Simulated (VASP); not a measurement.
# HCl in VASP: further runs

Runs on HCl. Level: PBE+D3(BJ). Tasks: single point, molecular dynamics.

All numbers are computed with VASP 6.6.1; they aren't measurements. Logs are shortened: lines on timing, memory, paths and dates and some standing lists are left out, and cuts for length are marked.

### Step 1. The cell of the first run

The cell holds a disordered packing, 12 atoms: a = 6.506 Å, b = 6.506 Å, c = 6.506 Å, α = 90.00°, β = 90.00°, γ = 90.00°.

### Step 2. Single point, PBE+D3(BJ)

Contents of INCAR:

```
SYSTEM = HCl
PREC = Accurate
ENCUT = 520
EDIFF = 1E-6
ISMEAR = -1
SIGMA = 0.05
LREAL = .False.
LASPH = .True.
NELM = 80
ALGO = Normal
ISIF = 2
LWAVE = .False.
LCHARG = .True.
GGA = PE
IVDW = 12
LELF = .True.
LVHAR = .True.
NBANDS = 36
```

Contents of KPOINTS:

```
regular mesh
0
Gamma
  1 1 1
  0 0 0
```

Contents of POSCAR:

```
HCl
1.0
    6.5061090000      0.0000000000      0.0000000000
    0.0000000000      6.5061090000      0.0000000000
    0.0000000000      0.0000000000      6.5061090000
Cl H
6 6
Direct
    0.5407379434      0.3929537608      0.9084077749
    0.3710358987      0.8823399669     -0.0441123873
    0.8841075365      0.7008028916      0.1921424925
    0.0751755004      0.5993290306      0.6277331044
    0.6938555748      0.9590524844      0.5985144116
    1.1949384801      0.1331825212      0.3633969243
    0.5418292254      0.4585690157      1.1091575625
    0.3023773503      0.9487852109     -0.2405277870
    0.7763011656      0.6514953869      0.0150627664
    0.1537170681      0.4611358340      0.5236924251
    0.7269014399      0.8358144630      0.4191445302
    1.3750153894      0.2199317595      0.4221878238
```

Potentials or basis: VASP PAW PBE potentials, release 64 (Cl, H).

On the command line:

```bash
cat potpaw_PBE.64/Cl/POTCAR potpaw_PBE.64/H/POTCAR > POTCAR
mpirun -np 1 vasp_gam > vasp.out
```

OUTCAR:

```text
SYSTEM = HCl
   PREC = Accurate
   ENCUT = 520
   EDIFF = 1E-6
   ISMEAR = -1
   LREAL = .False.
   LASPH = .True.
   NELM = 80
   ISIF = 2
   GGA = PE
   IVDW = 12
 IVDW          = 12

 ion  position               nearest neighbor table
   1  0.541  0.393  0.908-   7 1.37
   2  0.371  0.882  0.956-   8 1.42
   3  0.884  0.701  0.192-   9 1.39
   4  0.075  0.599  0.628-  10 1.24
   5  0.694  0.959  0.599-  11 1.43
   6  0.195  0.133  0.363-  12 1.36
   7  0.542  0.459  0.109-   1 1.37
   8  0.302  0.949  0.759-   2 1.42
   9  0.776  0.651  0.015-   3 1.39
  10  0.154  0.461  0.524-   4 1.24
  11  0.727  0.836  0.419-   5 1.43
  12  0.375  0.220  0.422-   6 1.36

  LATTYP: Found a simple cubic cell.
 ALAT       =     6.5061090000

  Lattice vectors:

 A1 = (   6.5061090000,   0.0000000000,   0.0000000000)
 A2 = (   0.0000000000,   6.5061090000,   0.0000000000)
 A3 = (   0.0000000000,   0.0000000000,   6.5061090000)

Analysis of symmetry for initial positions (statically):
=====================================================================
 Subroutine PRICEL returns:
 Original cell was already a primitive cell.

 Routine SETGRP: Setting up the symmetry group for a
 simple cubic supercell.

 Subroutine GETGRP returns: Found  1 space group operations
 (whereof  1 operations were pure point group operations)
 out of a pool of 48 trial point group operations.

The static configuration has the point symmetry C_1 .

Analysis of symmetry for dynamics (positions and initial velocities):
=====================================================================
 Subroutine PRICEL returns:
 Original cell was already a primitive cell.

 Routine SETGRP: Setting up the symmetry group for a
 simple cubic supercell.

 Subroutine GETGRP returns: Found  1 space group operations
 (whereof  1 operations were pure point group operations)
 out of a pool of 48 trial point group operations.

The dynamic configuration has the point symmetry C_1 .

 Subroutine INISYM returns: Found  1 space group operations
 (whereof  1 operations are pure point group operations),
 and found     1 'primitive' translations

----------------------------------------------------------------------------------------

                                     Primitive cell

  volume of cell :     275.4000

  direct lattice vectors                    reciprocal lattice vectors
     6.506109000  0.000000000  0.000000000     0.153701698  0.000000000  0.000000000
     0.000000000  6.506109000  0.000000000     0.000000000  0.153701698  0.000000000
     0.000000000  0.000000000  6.506109000     0.000000000  0.000000000  0.153701698

  length of vectors
     6.506109000  6.506109000  6.506109000     0.153701698  0.153701698  0.153701698

  position of ions in fractional coordinates (direct lattice)
     0.540737943  0.392953761  0.908407775
     0.371035899  0.882339967  0.955887613
     0.884107536  0.700802892  0.192142492
     0.075175500  0.599329031  0.627733104
     0.693855575  0.959052484  0.598514412
     0.194938480  0.133182521  0.363396924
     0.541829225  0.458569016  0.109157563
     0.302377350  0.948785211  0.759472213
     0.776301166  0.651495387  0.015062766
     0.153717068  0.461135834  0.523692425
     0.726901440  0.835814463  0.419144530
     0.375015389  0.219931759  0.422187824

  ion indices of the primitive-cell ions
   primitive index   ion index
                 1           1
                 2           2
                 3           3
                 4           4
                 5           5
                 6           6
                 7           7
                 8           8
                 9           9
                10          10
                11          11
                12          12

----------------------------------------------------------------------------------------

 KPOINTS: regular mesh

Automatic generation of k-mesh.
 Grid dimensions read from file:
 generate k-points for:    1    1    1

 Generating k-lattice:

  Cartesian coordinates                     Fractional coordinates (reciprocal lattice)
     0.153701698  0.000000000  0.000000000     1.000000000  0.000000000  0.000000000
     0.000000000  0.153701698  0.000000000     0.000000000  1.000000000  0.000000000
     0.000000000  0.000000000  0.153701698     0.000000000  0.000000000  1.000000000

  Length of vectors
     0.153701698  0.153701698  0.153701698

  Shift w.r.t. Gamma in fractional coordinates (k-lattice)
     0.000000000  0.000000000  0.000000000

 Subroutine IBZKPT returns following result:
 ===========================================

 Found      1 irreducible k-points:

 Following reciprocal coordinates:
            Coordinates               Weight
  0.000000  0.000000  0.000000      1.000000
   k-points           NKPTS =      1   k-points in BZ     NKDIM =      1   number of bands    NBANDS=     36
   number of dos      NEDOS =    301   number of ions     NIONS =     12
   total plane-waves  NPLWV = 110592
   dimension x,y,z NGX =    48 NGY =   48 NGZ =   48
   dimension x,y,z NGXF=    96 NGYF=   96 NGZF=   96
   ions per type =               6   6
   NGX,Y,Z   is equivalent  to a cutoff of  12.27, 12.27, 12.27 a.u.
   NGXF,Y,Z  is equivalent  to a cutoff of  24.53, 24.53, 24.53 a.u.
 SYSTEM =  HCl
   PREC   = accura    normal or accurate (medium, high low for compatibility)
   ISTART =      0    job   : 0-new  1-cont  2-samecut
   ICHARG =      2    charge: 1-file 2-atom 10-const
   ISPIN  =      1    spin polarized calculation?
   LNONCOLLINEAR =      F non collinear calculations
   LSORBIT =      F    spin-orbit coupling
   LASPH  =      T    aspherical Exc in radial PAW
   ENCUT  =  520.0 eV  38.22 Ry    6.18 a.u.  12.10 12.10 12.10*2*pi/ulx,y,z
   NELM   =     80;   NELMIN=  2; NELMDL= -5     # of ELM steps
   EDIFF  = 0.1E-05   stopping-criterion for ELM
   LREAL  =      F    real-space projection
[... 7 lines left out ...]
   TEBEG  =    0.0;   TEEND  =   0.0 temperature during run
   PSTRESS=    0.0 pullay stress
   NELECT =      48.0000    total number of electrons
   NUPDOWN=      -1.0000    fix difference up-down
   EMIN   =  10.00;   EMAX   =-10.00  energy-range for DOS
   EFERMI =   0.00;   METHOD = LEGACY
   ISMEAR =    -1;   SIGMA  =   0.05  broadening in eV -4-tet -1-fermi 0-gaus
   EFERMI_NEDOS =   21; number of points for ismear=-14 and -15
   IALGO  =     38    algorithm
   IMIX   =      4    mixing-type and parameters
     AMIX     =   0.40;   BMIX     =  1.00
     AMIX_MAG =   1.60;   BMIX_MAG =  1.00
  volume/ion in A,a.u.               =      22.95       154.87
  Fermi-wavevector in a.u.,A,eV,Ry     =   0.914465  1.728089 11.377829  0.836247
  Thomas-Fermi vector in A             =   2.039095
   LORBIT       =      0    0 simple, 1 ext, 2 COOP (PROOUT), +10 PAW based schemes
   GGA     = PE    functional components
   LHFCALC =     F    Hartree Fock is set to
   AEXX    =    0.0000 exact exchange contribution
   IVDW    =    12    specifies the selected vdW correction
   LEPSILON=     F    determine dielectric tensor
   LRPA    =     F    only Hartree local field effects (RPA)
 non-spin polarized calculation
  energy-cutoff  :      520.00
  volume of cell :      275.40
 maximum number of plane-waves:      3721
   NGX = 25   NGY = 25   NGZ = 25

 number of electron      47.9999996 magnetization

 Free energy of the ion-electron system (eV)
  ---------------------------------------------------
  ext. energy  EPLUGINS =         0.00000000
  ---------------------------------------------------
  free energy    TOTEN  =       -35.55694989 eV

  energy without entropy =      -35.55694989  energy(sigma->0) =      -35.55694989

 E-fermi :  -1.2029     XC(G=0):  -6.4835

 val. band max:       -2.4707282125   @ k =   0.0000   0.0000   0.0000
 cond. band min:       1.4843582256   @ k =   0.0000   0.0000   0.0000
 fundamental gap:      3.9550864381
 Fermi energy:        -1.2028761824

 k-point     1 :       0.0000    0.0000    0.0000
  band No.  band energies     occupation
      1     -17.2630      2.00000
      2     -16.9851      2.00000
      3     -16.7715      2.00000
      4     -16.7022      2.00000
      5     -16.0790      2.00000
      6     -15.8313      2.00000
[... 28 lines left out ...]
     35       7.0502      0.00000
     36       7.2937      0.00000

------------------------ aborting loop because EDIFF is reached ----------------------------------------

 Edisp (eV)   -0.84397

 E8    (eV) :    -0.2558

  FORCE on cell =-STRESS in cart. coord.  units (eV):
  Direction    XX          YY          ZZ          XY          YZ          ZX
  --------------------------------------------------------------------------------------
  -------------------------------------------------------------------------------------
  Total      -0.50568     1.22687    -7.19581    -1.42070    -0.36579    -3.88948
  in kB      -2.94188     7.13751   -41.86260    -8.26513    -2.12802   -22.62758
  external pressure =      -12.56 kB  Pullay stress =        0.00 kB

 VOLUME and BASIS-vectors are now :
 -----------------------------------------------------------------------------
  energy-cutoff  :      520.00
  volume of cell :      275.40
      direct lattice vectors                 reciprocal lattice vectors
     6.506109000  0.000000000  0.000000000     0.153701698  0.000000000  0.000000000
     0.000000000  6.506109000  0.000000000     0.000000000  0.153701698  0.000000000
     0.000000000  0.000000000  6.506109000     0.000000000  0.000000000  0.153701698

 POSITION                                       TOTAL-FORCE (eV/Angst)
 -----------------------------------------------------------------------------------
      3.51810      2.55660      5.91020         0.392210      0.562768      1.950772
      2.41400      5.74060      6.21911        -1.253397      0.927983     -2.156225
      5.75210      4.55950      1.25010        -0.954308     -0.597703     -1.735789
      0.48910      3.89930      4.08410        -0.628656      1.266216      1.201948
      4.51430      6.23970      3.89400         0.354142     -0.962067     -1.908053
      1.26829      0.86650      2.36430         1.412159      0.945636      0.692958
      3.52520      2.98350      0.71019        -0.115704     -0.713496     -1.991311
      1.96730      6.17290      4.94121         0.885537     -0.916483      2.421046
      5.05070      4.23870      0.09800         0.840077      0.527830      1.405580
      1.00010      3.00020      3.40720         0.576851     -1.418716     -1.004755
      4.72930      5.43790      2.72700        -0.248216      1.286157      1.628601
      2.43989      1.43090      2.74680        -1.260696     -0.908126     -0.504771
 -----------------------------------------------------------------------------------
    total drift:                                0.000504      0.000962      0.000401

  FREE ENERGIE OF THE ION-ELECTRON SYSTEM (eV)
  ---------------------------------------------------
  free  energy   TOTEN  =       -36.4009165523 eV

  energy  without entropy=      -36.4009165523  energy(sigma->0) =      -36.40091655
```

Wall time 26 s (1 thread of AMD EPYC 7R13 (Zen 3), shared host); peak memory 0.27 GiB.

What came out:

- Free energy: -36.4009 eV
- Pressure: -1.3 GPa
- Largest force: 2.736 eV/Å
- Dispersion energy per atom: -0.070 eV

Forces on the atoms (eV/Å):
```
Cl   0.392  0.563  1.951
Cl  -1.253  0.928 -2.156
Cl  -0.954 -0.598 -1.736
Cl  -0.629  1.266  1.202
Cl   0.354 -0.962 -1.908
Cl   1.412  0.946  0.693
H   -0.116 -0.713 -1.991
H    0.886 -0.916  2.421
H    0.840  0.528  1.406
H    0.577 -1.419 -1.005
H   -0.248  1.286  1.629
H   -1.261 -0.908 -0.505
```

Levels at points of the mesh, in eV from the Fermi level:
| k point | band 20 | band 21 | band 22 | band 23 | band 24 | band 25 | band 26 | band 27 | band 28 | band 29 |
| --- | --- | --- | --- | --- | --- | --- | --- | --- | --- | --- |
| (0.00, 0.00, 0.00) | -2.37 | -2.18 | -1.90 | -1.39 | -1.27 | 2.69 | 4.02 | 4.29 | 4.88 | 5.25 |

Caveat: the k points lie up to 0.97 Å⁻¹ apart, too coarse for converged energies, forces and pressures; the atoms stand as in a frame of molecular dynamics.

### Step 3. Single point, PBE+D3(BJ)

Contents of INCAR:

```
SYSTEM = HCl
PREC = Accurate
ENCUT = 520
EDIFF = 1E-6
ISMEAR = -1
SIGMA = 0.05
LREAL = .False.
LASPH = .True.
NELM = 100
ALGO = Normal
ISIF = 2
LWAVE = .False.
LCHARG = .False.
GGA = PE
IVDW = 12
NBANDS = 36
```

KPOINTS is that of step 2.

Contents of POSCAR:

```
HCl
1.0
    6.5061090000      0.0000000000      0.0000000000
    0.0000000000      6.5061090000      0.0000000000
    0.0000000000      0.0000000000      6.5061090000
Cl H
6 6
Direct
    0.6234140867      0.3721732913      0.9205040985
    0.3156879173      0.8868126864     -0.0297105382
    0.8438069513      0.6630537546      0.2546990836
    0.1337358473      0.6043243358      0.6166358418
    0.6531861056      1.0058853917      0.5462865747
    1.1978741826      0.1449099608      0.3298899542
    0.4605517676      0.3409872168      0.8200292986
    0.4135805287      0.7500335454     -0.1147536876
    0.7367229784      0.7178945204      0.1085748794
    0.2165195818      0.4421844147      0.5459484309
    0.5584443790      0.9954183061      0.7148973373
    1.2144124853     -0.0047647526      0.4477023056
```

Potentials or basis: VASP PAW PBE potentials, release 64 (Cl, H).

On the command line:

```bash
cat potpaw_PBE.64/Cl/POTCAR potpaw_PBE.64/H/POTCAR > POTCAR
mpirun -np 1 vasp_gam > vasp.out
```

Run time: 15 s. Hardware: 1 thread of Intel Xeon 8481C, shared host; peak memory 0.3 GiB.

Results (log left out):

```
Free energy                : -36.8374 eV
Pressure                   : 3.2 GPa
Largest force              : 2.260 eV/Å
Dispersion energy per atom : -0.070 eV
```

Forces in eV/Å, atoms in the order of the input:
```
Cl   0.506  0.256  0.385
Cl  -0.704  1.498  1.064
Cl   1.175 -0.571  1.179
Cl  -0.164  0.390  0.498
Cl   0.579 -0.020 -0.683
Cl  -0.482  1.683 -0.713
H   -0.641 -0.161 -0.412
H    0.975 -1.724 -1.089
H   -1.097  0.542 -1.467
H    0.166 -0.663 -0.504
H   -0.471  0.058  0.858
H    0.157 -1.288  0.883
```

Stress tensor (GPa, compression positive):
```
 2.24 -0.99  0.53
-0.99  3.27  1.42
 0.53  1.42  4.23
```

Levels at points of the mesh, in eV from the Fermi level:
```
           k point  band 22  band 23  band 24  band 25  band 26  band 27
(0.00, 0.00, 0.00)    -1.59    -1.46    -1.22     3.85     5.22     5.67
```

Caveat: the k points lie up to 0.97 Å⁻¹ apart, too coarse for converged energies, forces and pressures; the atoms stand as in a frame of molecular dynamics.

(Continued in part 2 of 2.)
